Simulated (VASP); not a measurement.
# Na (I4/mmm) in VASP: notebook

Na is run at these levels: PBEsol; tasks: single point.

All numbers are computed with VASP 6.6.1; they aren't measurements. Logs are shortened: lines on timing, memory, paths and dates and some standing lists are left out, and cuts for length are marked.

### Step 1. The cell of the first run

It takes space group I4/mmm (No. 139, tetragonal). Conventional cell: a = 3.727 Å, b = 3.727 Å, c = 5.050 Å, α = 90.00°, β = 90.00°, γ = 90.00°. Within 4.8 Å of Na (site symmetry 4/mmm) lie 12 Na at 3.65 to 3.73 Å.

### Step 2. Single point, PBEsol

Input file INCAR:

```
PREC = Accurate
ENCUT = 520
EDIFF = 1E-6
ISMEAR = 0
SIGMA = 0.15
LREAL = False
LASPH = True
NELM = 80
ALGO = Normal
ISIF = 2
LWAVE = False
LCHARG = True
GGA = PS
LELF = True
LVHAR = True
NBANDS = 10
```

Input file KPOINTS:

```
Automatic mesh
0
Gamma
  16 16 16
```

Input file POSCAR:

```
Na
1.0
   -1.8635719553      1.8635719553      2.5250000000
    1.8635719553     -1.8635719553      2.5250000000
    1.8635719553      1.8635719553     -2.5250000000
Na
1
Direct
    0.0000000000      0.0000000000      0.0000000000
```

Potentials or basis: VASP PAW PBE potentials, release 64 (Na_pv).

The run is started by

```bash
cat potpaw_PBE.64/Na_pv/POTCAR > POTCAR
mpirun -np 1 vasp_std > vasp.out
```

OUTCAR:

```text
PREC = Accurate
   ENCUT = 520
   EDIFF = 1E-6
   ISMEAR = 0
   LREAL = False
   LASPH = True
   NELM = 80
   ISIF = 2
   GGA = PS

 ion  position               nearest neighbor table
   1  0.000  0.000  0.000-

  LATTYP: Found a body centered tetragonal cell.
 ALAT       =     3.7271439106
 C/A-ratio  =     1.3549248758

  Lattice vectors:

 A1 = (  -1.8635719553,   1.8635719553,   2.5250000000)
 A2 = (   1.8635719553,  -1.8635719553,   2.5250000000)
 A3 = (   1.8635719553,   1.8635719553,  -2.5250000000)

Analysis of symmetry for initial positions (statically):
=====================================================================
 Subroutine PRICEL returns:
 Original cell was already a primitive cell.

 Routine SETGRP: Setting up the symmetry group for a
 body centered tetragonal supercell.

 Subroutine GETGRP returns: Found 16 space group operations
 (whereof 16 operations were pure point group operations)
 out of a pool of 16 trial point group operations.

The static configuration has the point symmetry D_4h.

Analysis of symmetry for dynamics (positions and initial velocities):
=====================================================================
 Subroutine PRICEL returns:
 Original cell was already a primitive cell.

 Routine SETGRP: Setting up the symmetry group for a
 body centered tetragonal supercell.

 Subroutine GETGRP returns: Found 16 space group operations
 (whereof 16 operations were pure point group operations)
 out of a pool of 16 trial point group operations.

The dynamic configuration has the point symmetry D_4h.

 Subroutine INISYM returns: Found 16 space group operations
 (whereof 16 operations are pure point group operations),
 and found     1 'primitive' translations

----------------------------------------------------------------------------------------

                                     Primitive cell

  volume of cell :      35.0763

  direct lattice vectors                    reciprocal lattice vectors
    -1.863571955  1.863571955  2.525000000     0.000000000  0.268301956  0.198019802
     1.863571955 -1.863571955  2.525000000     0.268301956  0.000000000  0.198019802
     1.863571955  1.863571955 -2.525000000     0.268301956  0.268301956  0.000000000

  length of vectors
     3.649852855  3.649852855  3.649852855     0.333463313  0.333463313  0.379436264

  position of ions in fractional coordinates (direct lattice)
     0.000000000  0.000000000  0.000000000

  ion indices of the primitive-cell ions
[... 79 lines left out ...]
   NFREE  =      0    steps in history (QN), initial steepest desc. (CG)
   ISIF   =      2    stress and relaxation
   ISYM   =      2    0-nonsym 1-usesym 2-fastsym
   POTIM  = 0.5000    time-step for ionic-motion
   TEBEG  =    0.0;   TEEND  =   0.0 temperature during run
   PSTRESS=    0.0 pullay stress
   NELECT =       7.0000    total number of electrons
   NUPDOWN=      -1.0000    fix difference up-down
   EMIN   =  10.00;   EMAX   =-10.00  energy-range for DOS
   EFERMI =   0.00;   METHOD = LEGACY
   ISMEAR =     0;   SIGMA  =   0.15  broadening in eV -4-tet -1-fermi 0-gaus
   EFERMI_NEDOS =   21; number of points for ismear=-14 and -15
   IALGO  =     38    algorithm
   IMIX   =      4    mixing-type and parameters
     AMIX     =   0.40;   BMIX     =  1.00
     AMIX_MAG =   1.60;   BMIX_MAG =  1.00
  volume/ion in A,a.u.               =      35.08       236.71
  Fermi-wavevector in a.u.,A,eV,Ry     =   0.956686  1.807875 12.452717  0.915249
  Thomas-Fermi vector in A             =   2.085637
   LORBIT       =      0    0 simple, 1 ext, 2 COOP (PROOUT), +10 PAW based schemes
   GGA     = PS    functional components
   LHFCALC =     F    Hartree Fock is set to
   AEXX    =    0.0000 exact exchange contribution
   IVDW    =     0    specifies the selected vdW correction
   LEPSILON=     F    determine dielectric tensor
   LRPA    =     F    only Hartree local field effects (RPA)
 non-spin polarized calculation
 Gauss-broadening in eV      SIGMA  =   0.15
  energy-cutoff  :      520.00
  volume of cell :       35.08
 maximum number of plane-waves:       958
   NGX = 13   NGY = 13   NGZ = 13

 number of electron       7.0000006 magnetization

 Free energy of the ion-electron system (eV)
  ---------------------------------------------------
  ext. energy  EPLUGINS =         0.00000000
  ---------------------------------------------------
  free energy    TOTEN  =        -1.40173161 eV

  energy without entropy =       -1.39695495  energy(sigma->0) =       -1.39934328

 E-fermi :   0.4784     XC(G=0):  -6.6488

 val. band max:        0.4771674778   @ k =  -0.3750  -0.3750   0.3125
 cond. band min:       0.4858827986   @ k =   0.5000   0.2500   0.1250
 fundamental gap:      0.0087153208
 Fermi energy:         0.4784120968

 k-point     1 :       0.0000    0.0000    0.0000
  band No.  band energies     occupation
      1     -24.2730      2.00000
      2     -24.2730      2.00000
      3     -24.2730      2.00000
      4      -2.9311      2.00000
      5      11.8624      0.00000
      6      11.8625      0.00000
      7      12.0139      0.00000
      8      13.0489      0.00000
      9      13.6562      0.00000
     10      13.6697      0.00000
[... 287 lines left out ...]
 k-point    24 :      -0.0625    0.0625    0.0000
  band No.  band energies     occupation
      1     -24.2746      2.00000
      2     -24.2736      2.00000
      3     -24.2735      2.00000
      4      -2.8434      2.00000
      5      11.0652      0.00000
      6      11.3500      0.00000
      7      11.4569      0.00000
      8      13.1371      0.00000
      9      14.0145      0.00000
     10      14.3555      0.00000

 [... further k-points ...]

------------------------ aborting loop because EDIFF is reached ----------------------------------------

  FORCE on cell =-STRESS in cart. coord.  units (eV):
  Direction    XX          YY          ZZ          XY          YZ          ZX
  --------------------------------------------------------------------------------------
  -------------------------------------------------------------------------------------
  Total        0.0550811      0.0550811      0.0687728      0.0000000      0.0000000      0.0000000
  in kB        2.5159359      2.5159359      3.1413292      0.0000000      0.0000000      0.0000000
  external PRESSURE =       2.7244003 kB  Pullay stress =       0.0000000 kB

 VOLUME and BASIS-vectors are now :
 -----------------------------------------------------------------------------
  energy-cutoff  :      520.00
  volume of cell :       35.08
      direct lattice vectors                 reciprocal lattice vectors
    -1.863571955  1.863571955  2.525000000     0.000000000  0.268301956  0.198019802
     1.863571955 -1.863571955  2.525000000     0.268301956  0.000000000  0.198019802
     1.863571955  1.863571955 -2.525000000     0.268301956  0.268301956  0.000000000

 POSITION                                       TOTAL-FORCE (eV/Angst)
 -----------------------------------------------------------------------------------
      0.00000      0.00000      0.00000         0.000000      0.000000      0.000000
 -----------------------------------------------------------------------------------
    total drift:                                0.000000      0.000000      0.000000

  FREE ENERGIE OF THE ION-ELECTRON SYSTEM (eV)
  ---------------------------------------------------
  free  energy   TOTEN  =        -1.4017316148 eV

  energy  without entropy=       -1.3969549550  energy(sigma->0) =       -1.39934328
```

OSZICAR:

```text
N       E                     dE             d eps       ncg     rms          rms(c)
DAV:   1     0.275478828025E+02    0.27548E+02   -0.37940E+03  7006   0.592E+02
DAV:   2    -0.785632686948E+00   -0.28334E+02   -0.28171E+02  7178   0.148E+02
DAV:   3    -0.139936367841E+01   -0.61373E+00   -0.61292E+00  8418   0.237E+01
DAV:   4    -0.140420100071E+01   -0.48373E-02   -0.48369E-02  8176   0.205E+00
DAV:   5    -0.140426377286E+01   -0.62772E-04   -0.62771E-04  8018   0.233E-01    0.242E-01
DAV:   6    -0.140239919538E+01    0.18646E-02   -0.27841E-03  8162   0.778E-01    0.144E-01
DAV:   7    -0.140178753392E+01    0.61166E-03   -0.24487E-03  7958   0.651E-01    0.451E-02
DAV:   8    -0.140173138177E+01    0.56152E-04   -0.19317E-04  8010   0.243E-01    0.216E-03
DAV:   9    -0.140173161478E+01   -0.23301E-06   -0.65450E-07  5506   0.883E-03
   1 F= -.14017316E+01 E0= -.13993433E+01  d E =-.477666E-02
```

stdout:

```text
POSCAR found type information on POSCAR Na
 POSCAR found :  1 types and       1 ions
 scaLAPACK will be used
 -----------------------------------------------------------------------------
|                                                                             |
|                                                                             |
|     You enforced a specific xc type in the INCAR file but a different       |
|     I HOPE YOU KNOW WHAT YOU ARE DOING!                                     |
|                                                                             |
 -----------------------------------------------------------------------------

 LDA part: xc-table for (Slater+PW92), standard interpolation
 POSCAR, INCAR and KPOINTS ok, starting setup
 FFT: planning ... GRIDC
 FFT: planning ... GRID_SOFT
 FFT: planning ... GRID
 WAVECAR not read
 entering main loop
```

It took 71 s on 1 thread of AMD EPYC 7R43 (Zen 3), shared host; peak memory 0.19 GiB.

What came out:

```
Free energy            : -1.4017 eV
Pressure               : 0.3 GPa
Band gap on the k mesh : zero (an odd number of electrons rules out a gap without spin polarisation)
```

Levels at points of the mesh, in eV from the Fermi level:
```csv
k point,band 1,band 2,band 3,band 4,band 5,band 6,band 7,band 8
"(0.00, 0.00, 0.00)",-24.75,-24.75,-24.75,-3.41,11.38,11.38,11.54,12.57
"(0.50, 0.00, 0.00)",-24.79,-24.76,-24.76,0.54,1.02,10.12,10.69,11.28
"(0.50, 0.50, 0.00)",-24.79,-24.77,-24.76,1.66,2.24,6.55,7.56,7.59
"(0.50, 0.50, 0.50)",-24.79,-24.77,-24.77,2.13,2.67,6.15,7.08,7.08
```

Caveat: the PAW data sets were made with another functional, which shifts forces and pressure a little.

### Step 3. Single point, PBEsol

This run uses another cell than the first one, of 35.63 Å³/atom.

Input file INCAR:

```
PREC     = Accurate       # precision mode
ENCUT    = 520            # plane-wave cutoff, eV
EDIFF    = 1E-7           # SCF threshold, eV
ISMEAR   = 0              # smearing method
SIGMA    = 0.15           # smearing width, eV
LREAL    = F              # projectors in reciprocal space
LASPH    = T              # aspherical terms in the spheres
NELM     = 100            # most SCF steps
ALGO     = Normal         # electronic algorithm
ISIF     = 2              # what is computed and relaxed
LWAVE    = F              # write WAVECAR
LCHARG   = T              # write CHGCAR
GGA      = PS             # functional
LELF     = T              # ELF
LVHAR    = T            
NBANDS   = 10             # bands
```

Input file KPOINTS:

```
regular mesh
0
Gamma
  16 16 16
```

Input file POSCAR:

```
Na
1.0
   -1.8946500000      1.8946500000      2.4815000000
    1.8946500000     -1.8946500000      2.4815000000
    1.8946500000      1.8946500000     -2.4815000000
Na
1
Direct
    0.0000000000      0.0000000000      0.0000000000
```

Potentials or basis: VASP PAW PBE potentials, release 64 (Na_pv).

The run is started by

```bash
cat potpaw_PBE.64/Na_pv/POTCAR > POTCAR
mpirun -np 1 vasp_std > vasp.out
```

It took 80 s on 1 thread of AMD EPYC 7R43 (Zen 3), shared host; peak memory 0.19 GiB.

The run converged. Its results:

```yaml
Free_energy: -1.4023 eV
Pressure: 0.2 GPa
Band_gap_on_the_k_mesh: zero (an odd number of electrons rules out a gap without spin polarisation)
```

Levels at points of the mesh, in eV from the Fermi level:
```csv
k point,band 2,band 3,band 4,band 5,band 6,band 7
"(0.00, 0.00, 0.00)",-24.76,-24.76,-3.37,11.28,11.28,11.55
"(0.50, 0.00, 0.00)",-24.77,-24.77,0.55,1.01,9.82,10.76
"(0.50, 0.50, 0.00)",-24.78,-24.77,1.53,2.11,6.64,7.63
"(0.50, 0.50, 0.50)",-24.78,-24.78,2.37,2.88,5.92,6.77
```

Caveat: the PAW data sets were made with another functional, which shifts forces and pressure a little.

### Step 4. Single point, PBEsol

This run uses another cell than the first one, of 35.60 Å³/atom.

Input file INCAR:

```
PREC = Accurate
ENCUT = 520
EDIFF = 1E-6
ISMEAR = 0
SIGMA = 0.15
LREAL = False
LASPH = True
NELM = 60
ALGO = Fast
ISIF = 2
LWAVE = False
LCHARG = False
GGA = PS
NBANDS = 10
```

Input file KPOINTS:

```
Automatic mesh
0
Gamma
  16 16 16
```

Input file POSCAR:

```
Na
1.0
   -1.8014500000      1.8014500000      2.7427000000
    1.8014500000     -1.8014500000      2.7427000000
    1.8014500000      1.8014500000     -2.7427000000
Na
1
Direct
    0.0000000000      0.0000000000      0.0000000000
```

The run is started by

```bash
cat potpaw_PBE.64/Na_pv/POTCAR > POTCAR
mpirun -np 1 vasp_std > vasp.out
```

Run time: 97 s. Hardware: 1 thread of AMD EPYC 7R43 (Zen 3), shared host; peak memory 0.19 GiB.

The run converged. Its results:

```
Free energy            : -1.4013 eV
Pressure               : 0.3 GPa
Band gap on the k mesh : zero (an odd number of electrons rules out a gap without spin polarisation)
```

Stress tensor (GPa, compression positive):
```
0.36 0.00 0.00
0.00 0.36 0.00
0.00 0.00 0.07
```

Levels at points of the mesh, in eV from the Fermi level:
```csv
k point,band 1,band 2,band 3,band 4,band 5,band 6,band 7,band 8,band 9
"(0.00, 0.00, 0.00)",-24.77,-24.77,-24.77,-3.38,11.18,11.46,11.46,12.49,13.06
"(0.50, 0.00, 0.00)",-24.81,-24.78,-24.77,0.54,1.01,9.76,10.47,10.87,12.01
"(0.50, 0.50, 0.00)",-24.81,-24.79,-24.78,2.06,2.60,6.18,7.05,7.11,9.24
"(0.50, 0.50, 0.50)",-24.80,-24.78,-24.78,1.30,1.88,6.82,7.89,7.89,9.90
```

Caveat: the PAW data sets were made with another functional, which shifts forces and pressure a little.

### Step 5. The runs side by side

| cell | gap on the mesh (eV) | pressure (GPa) |
| --- | --- | --- |
| a = 3.650 Å, angles 118.6, 118.6, 92.5°, 1 atom | none | 0.3 |
| a = 3.652 Å, angles 117.5, 117.5, 94.4°, 1 atom | none | 0.2 |
| a = 3.743 Å, angles 122.5, 122.5, 85.8°, 1 atom | none | 0.3 |

Alike in all rows: task single point; level PBEsol; potentials or basis VASP PAW PBE potentials, release 64 (Na_pv); no spin polarisation; k mesh 16 × 16 × 16; cutoff (eV) 520; smearing gaussian 0.15 eV.

Caveats: the PAW data sets were made with another functional, which shifts forces and pressure a little.

Total energies depend on the potentials used, so only differences within one code and one set of settings carry meaning.

The gap in the log of VASP goes by the Fermi energy; the results here count the filled bands.